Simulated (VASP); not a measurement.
# Ge (Fd-3m) in VASP: single point with HSE06

Aim: the single point of Ge with HSE06.

Everything below comes from runs of VASP 6.6.1. Logs are shortened: lines on timing, memory, paths and dates and some standing lists are left out, and cuts for length are marked.

## (1) The cell of the first run

Symmetry: Fd-3m, No. 227, cubic system. Conventional cell: a = 5.760 Å, b = 5.760 Å, c = 5.760 Å, α = 90.00°, β = 90.00°, γ = 90.00°. Ge (site symmetry -43m) has 4 Ge at 2.49 Å within 3.3 Å.

## (2) Single point, HSE06

Input file POSCAR:

```
Ge
1.0
    0.0000000000      2.8800000000      2.8800000000
    2.8800000000      0.0000000000      2.8800000000
    2.8800000000      2.8800000000      0.0000000000
Ge
2
Direct
    0.0000000000      0.0000000000      0.0000000000
    0.2500000000      0.2500000000      0.2500000000
```

Input file INCAR.step1:

```
SYSTEM = Ge
PREC = Accurate
ENCUT = 520
EDIFF = 1E-5
ISMEAR = -1
SIGMA = 0.02
LREAL = .False.
LASPH = .True.
NELM = 80
ALGO = Normal
ISIF = 2
LWAVE = .True.
LCHARG = .False.
NBANDS = 21
GGA = PE
KPAR = 2
```

Input file INCAR.step2:

```
SYSTEM = Ge
PREC = Accurate
ENCUT = 520
EDIFF = 1E-6
ISMEAR = -1
SIGMA = 0.02
LREAL = .False.
LASPH = .True.
NELM = 80
ALGO = Normal
ISIF = 2
LWAVE = .False.
LCHARG = .False.
GGA = PE
LHFCALC = .True.
HFSCREEN = 0.2079
PRECFOCK = Normal
NBANDS = 21
ISTART = 1
KPAR = 2
```

Input file KPOINTS:

```
regular mesh
0
Gamma
  6 6 6
  0 0 0
```

Potentials or basis: VASP PAW PBE potentials, release 64 (Ge_d).

On the command line:

```bash
> cat potpaw_PBE.64/Ge_d/POTCAR > POTCAR
> cp INCAR.step1 INCAR
> mpirun -np 2 vasp_std > vasp.out
> cp INCAR.step2 INCAR
> mpirun -np 2 vasp_std > vasp.out
```

OUTCAR:

```text
SYSTEM = Ge
   PREC = Accurate
   ENCUT = 520
   EDIFF = 1E-6
   ISMEAR = -1
   LREAL = .False.
   LASPH = .True.
   NELM = 80
   ISIF = 2
   GGA = PE
   LHFCALC = .True.
   HFSCREEN = 0.2079
   PRECFOCK = Normal
   ISTART = 1

 ion  position               nearest neighbor table
   1  0.000  0.000  0.000-   2 2.49   2 2.49   2 2.49   2 2.49
   2  0.250  0.250  0.250-   1 2.49   1 2.49   1 2.49   1 2.49

  LATTYP: Found a face centered cubic cell.
 ALAT       =     5.7600000000

  Lattice vectors:

 A1 = (   0.0000000000,   2.8800000000,   2.8800000000)
 A2 = (   2.8800000000,   0.0000000000,   2.8800000000)
 A3 = (   2.8800000000,   2.8800000000,   0.0000000000)

Analysis of symmetry for initial positions (statically):
=====================================================================
 Subroutine PRICEL returns:
 Original cell was already a primitive cell.

 Routine SETGRP: Setting up the symmetry group for a
 face centered cubic supercell.

 Subroutine GETGRP returns: Found 48 space group operations
 (whereof 24 operations were pure point group operations)
 out of a pool of 48 trial point group operations.

The static configuration has the point symmetry T_d .
 The point group associated with its full space group is O_h .

Analysis of symmetry for dynamics (positions and initial velocities):
=====================================================================
 Subroutine PRICEL returns:
 Original cell was already a primitive cell.

 Routine SETGRP: Setting up the symmetry group for a
 face centered cubic supercell.

 Subroutine GETGRP returns: Found 48 space group operations
 (whereof 24 operations were pure point group operations)
 out of a pool of 48 trial point group operations.

The dynamic configuration has the point symmetry T_d .
 The point group associated with its full space group is O_h .

 Subroutine INISYM returns: Found 48 space group operations
 (whereof 24 operations are pure point group operations),
 and found     1 'primitive' translations

----------------------------------------------------------------------------------------

                                     Primitive cell

  volume of cell :      47.7757

  direct lattice vectors                    reciprocal lattice vectors
     0.000000000  2.880000000  2.880000000    -0.173611111  0.173611111  0.173611111
     2.880000000  0.000000000  2.880000000     0.173611111 -0.173611111  0.173611111
     2.880000000  2.880000000  0.000000000     0.173611111  0.173611111 -0.173611111

  length of vectors
     4.072935060  4.072935060  4.072935060     0.300703265  0.300703265  0.300703265

  position of ions in fractional coordinates (direct lattice)
     0.000000000  0.000000000  0.000000000
     0.250000000  0.250000000  0.250000000

  ion indices of the primitive-cell ions
   primitive index   ion index
                 1           1
                 2           2

----------------------------------------------------------------------------------------

 KPOINTS: regular mesh

Automatic generation of k-mesh.
 Grid dimensions read from file:
 generate k-points for:    6    6    6

 Generating k-lattice:

  Cartesian coordinates                     Fractional coordinates (reciprocal lattice)
    -0.028935185  0.028935185  0.028935185     0.166666667  0.000000000  0.000000000
     0.028935185 -0.028935185  0.028935185     0.000000000  0.166666667  0.000000000
     0.028935185  0.028935185 -0.028935185     0.000000000  0.000000000  0.166666667

  Length of vectors
     0.050117211  0.050117211  0.050117211

  Shift w.r.t. Gamma in fractional coordinates (k-lattice)
     0.000000000  0.000000000  0.000000000

 Subroutine IBZKPT returns following result:
 ===========================================

 Found     16 irreducible k-points:

 Following reciprocal coordinates:
            Coordinates               Weight
  0.000000  0.000000  0.000000      1.000000
  0.166667  0.000000  0.000000      8.000000
  0.333333  0.000000  0.000000      8.000000
  0.500000  0.000000  0.000000      4.000000
  0.166667  0.166667  0.000000      6.000000
  0.333333  0.166667  0.000000     24.000000
[... 8 lines left out ...]
 -0.333333  0.333333  0.166667     24.000000
 -0.333333  0.500000  0.166667     12.000000
   k-points           NKPTS =     16   k-points in BZ     NKDIM =    216   number of bands    NBANDS=     21
   number of dos      NEDOS =    301   number of ions     NIONS =      2
   total plane-waves  NPLWV =  27000
   dimension x,y,z NGX =    30 NGY =   30 NGZ =   30
   dimension x,y,z NGXF=    60 NGYF=   60 NGZF=   60
   ions per type =               2
   NGX,Y,Z   is equivalent  to a cutoff of  12.25, 12.25, 12.25 a.u.
   NGXF,Y,Z  is equivalent  to a cutoff of  24.49, 24.49, 24.49 a.u.
 SYSTEM =  Ge
   PREC   = accura    normal or accurate (medium, high low for compatibility)
   ISTART =      1    job   : 0-new  1-cont  2-samecut
   ICHARG =      0    charge: 1-file 2-atom 10-const
   ISPIN  =      1    spin polarized calculation?
   LNONCOLLINEAR =      F non collinear calculations
   LSORBIT =      F    spin-orbit coupling
   LASPH  =      T    aspherical Exc in radial PAW
   ENCUT  =  520.0 eV  38.22 Ry    6.18 a.u.   7.57  7.57  7.57*2*pi/ulx,y,z
   NELM   =     80;   NELMIN=  2; NELMDL=  0     # of ELM steps
   EDIFF  = 0.1E-05   stopping-criterion for ELM
   LREAL  =      F    real-space projection
   EDIFFG = 0.1E-04   stopping-criterion for IOM
   NSW    =      0    number of steps for IOM
   IBRION =     -1    ionic relax: 0-MD 1-quasi-New 2-CG
   NFREE  =      0    steps in history (QN), initial steepest desc. (CG)
   ISIF   =      2    stress and relaxation
   ISYM   =      3    0-nonsym 1-usesym 2-fastsym
   POTIM  = 0.5000    time-step for ionic-motion
   TEBEG  =    0.0;   TEEND  =   0.0 temperature during run
   PSTRESS=    0.0 pullay stress
   NELECT =      28.0000    total number of electrons
   NUPDOWN=      -1.0000    fix difference up-down
   EMIN   =  10.00;   EMAX   =-10.00  energy-range for DOS
   EFERMI =   0.00;   METHOD = LEGACY
   ISMEAR =    -1;   SIGMA  =   0.02  broadening in eV -4-tet -1-fermi 0-gaus
   EFERMI_NEDOS =   21; number of points for ismear=-14 and -15
   IALGO  =     38    algorithm
   IMIX   =      1    mixing-type and parameters
     AMIX     =   0.40;   BMIX     =  1.00
     AMIX_MAG =   1.60;   BMIX_MAG =  1.00
  volume/ion in A,a.u.               =      23.89       161.20
  Fermi-wavevector in a.u.,A,eV,Ry     =   1.370014  2.588951 25.537299  1.876939
  Thomas-Fermi vector in A             =   2.495838
   LORBIT       =      0    0 simple, 1 ext, 2 COOP (PROOUT), +10 PAW based schemes
   GGA     = PE    functional components
   LHFCALC =     T    Hartree Fock is set to
   PRECFOCK=normal    Normal, Fast or Accurate (Low or Medium for compatibility)
   ENCUT4O =  -1.0   cutoff for four orbital integrals eV
   NKREDX  =     1    reduce k-point grid by
   NKREDY  =     1    reduce k-point grid by
   NKREDZ  =     1    reduce k-point grid by
   AEXX    =    0.2500 exact exchange contribution
   HFSCREEN=    0.2079 screening length (either q_TF or 0.3 A-1)
   HFSCREENC=   0.2079 screening length for correlation (either q_TF or 0.3 A-1)
   ENCUTFOCK=  -1.0 apply spherical cutoff to Coloumb kernel
   IVDW    =     0    specifies the selected vdW correction
   LEPSILON=     F    determine dielectric tensor
   LRPA    =     F    only Hartree local field effects (RPA)
 non-spin polarized calculation
  energy-cutoff  :      520.00
  volume of cell :       47.78
 maximum number of plane-waves:      1303
  NGX = 24; NGY = 24; NGZ = 24

 number of electron      27.9999979 magnetization

 Free energy of the ion-electron system (eV)
  ---------------------------------------------------
  ext. energy  EPLUGINS =         0.00000000
  ---------------------------------------------------
  free energy    TOTEN  =       -10.63617482 eV

  energy without entropy =      -10.63617313  energy(sigma->0) =      -10.63617398

 E-fermi :   4.3547     XC(G=0):  -8.0324

 val. band max:        4.1805662398   @ k =   0.0000   0.0000   0.0000
 cond. band min:       4.5068175373   @ k =   0.0000   0.0000   0.0000
 fundamental gap:      0.3262512975
 Fermi energy:         4.3546770539

 k-point     1 :       0.0000    0.0000    0.0000
  band No.  band energies     occupation
      1     -23.7285      2.00000
      2     -23.7285      2.00000
      3     -23.7285      2.00000
      4     -23.6951      2.00000
      5     -23.6951      2.00000
      6     -23.5147      2.00000
[... 13 lines left out ...]
     20      14.3769      0.00000
     21      14.3769      0.00000

 k-point     2 :       0.1667    0.0000    0.0000
  band No.  band energies     occupation
      1     -23.7388      2.00000
      2     -23.7388      2.00000
      3     -23.7249      2.00000
      4     -23.6803      2.00000
      5     -23.6803      2.00000
      6     -23.5287      2.00000
[... 13 lines left out ...]
     20      13.2464      0.00000
     21      13.2464      0.00000

 k-point     3 :       0.3333    0.0000    0.0000
  band No.  band energies     occupation
      1     -23.7482      2.00000
      2     -23.7482      2.00000
      3     -23.7173      2.00000
      4     -23.6636      2.00000
      5     -23.6636      2.00000
      6     -23.5406      2.00000
[... 13 lines left out ...]
     20      13.8807      0.00000
     21      13.8807      0.00000
[... 265 lines left out ...]
 k-point    15 :      -0.3333    0.3333    0.1667
  band No.  band energies     occupation
      1     -23.7721      2.00000
      2     -23.7632      2.00000
      3     -23.6749      2.00000
      4     -23.6305      2.00000
      5     -23.6115      2.00000
      6     -23.6049      2.00000
[... 13 lines left out ...]
     20      16.7145      0.00000
     21      16.8441      0.00000

 k-point    16 :      -0.3333    0.5000    0.1667
  band No.  band energies     occupation
      1     -23.7682      2.00000
      2     -23.7682      2.00000
      3     -23.6568      2.00000
      4     -23.6568      2.00000
      5     -23.5996      2.00000
      6     -23.5996      2.00000
[... 13 lines left out ...]
     20      15.9593      0.00000
     21      17.8604      0.00000

------------------------ aborting loop because EDIFF is reached ----------------------------------------

  FORCE on cell =-STRESS in cart. coord.  units (eV):
  Direction    XX          YY          ZZ          XY          YZ          ZX
  --------------------------------------------------------------------------------------
  -------------------------------------------------------------------------------------
  Total       -0.7962422     -0.7962422     -0.7962422      0.0000000      0.0000000     -0.0000000
  in kB      -26.7022786    -26.7022786    -26.7022786      0.0000000      0.0000000     -0.0000000
  external PRESSURE =     -26.7022786 kB  Pullay stress =       0.0000000 kB

 VOLUME and BASIS-vectors are now :
 -----------------------------------------------------------------------------
  energy-cutoff  :      520.00
  volume of cell :       47.78
      direct lattice vectors                 reciprocal lattice vectors
     0.000000000  2.880000000  2.880000000    -0.173611111  0.173611111  0.173611111
     2.880000000  0.000000000  2.880000000     0.173611111 -0.173611111  0.173611111
     2.880000000  2.880000000  0.000000000     0.173611111  0.173611111 -0.173611111

 POSITION                                       TOTAL-FORCE (eV/Angst)
 -----------------------------------------------------------------------------------
      0.00000      0.00000      0.00000        -0.000000     -0.000000     -0.000000
      1.44000      1.44000      1.44000         0.000000      0.000000      0.000000
 -----------------------------------------------------------------------------------
    total drift:                                0.000000      0.000000     -0.000000

  FREE ENERGIE OF THE ION-ELECTRON SYSTEM (eV)
  ---------------------------------------------------
  free  energy   TOTEN  =       -10.6361748186 eV

  energy  without entropy=      -10.6361731341  energy(sigma->0) =      -10.63617398
```

Run time: 29 min. Hardware: 2 MPI ranks of Intel Xeon Platinum 8488C (Sapphire Rapids), shared host; peak memory 0.28 GiB.

What came out:

```yaml
Free_energy: -10.6362 eV
Pressure: -2.7 GPa
Band_gap_on_the_k_mesh: 0.33 eV
```

Levels at points of the mesh, in eV from the valence-band top:
```csv
k point,band 10,band 11,band 12,band 13,band 14,band 15,band 16,band 17,band 18,band 19
"(0.00, 0.00, 0.00)",-27.68,-13.63,0.00,0.00,0.00,0.33,3.18,3.18,3.18,7.06
"(0.50, 0.00, 0.00)",-27.66,-11.43,-8.05,-1.44,-1.44,0.62,4.41,4.41,7.87,11.22
"(0.50, 0.50, 0.00)",-27.65,-9.50,-9.50,-3.16,-3.16,1.32,1.32,10.33,10.33,12.29
```

Caveat: the PAW data sets were made with another functional, which shifts forces and pressure a little. A k mesh can miss the band edges.
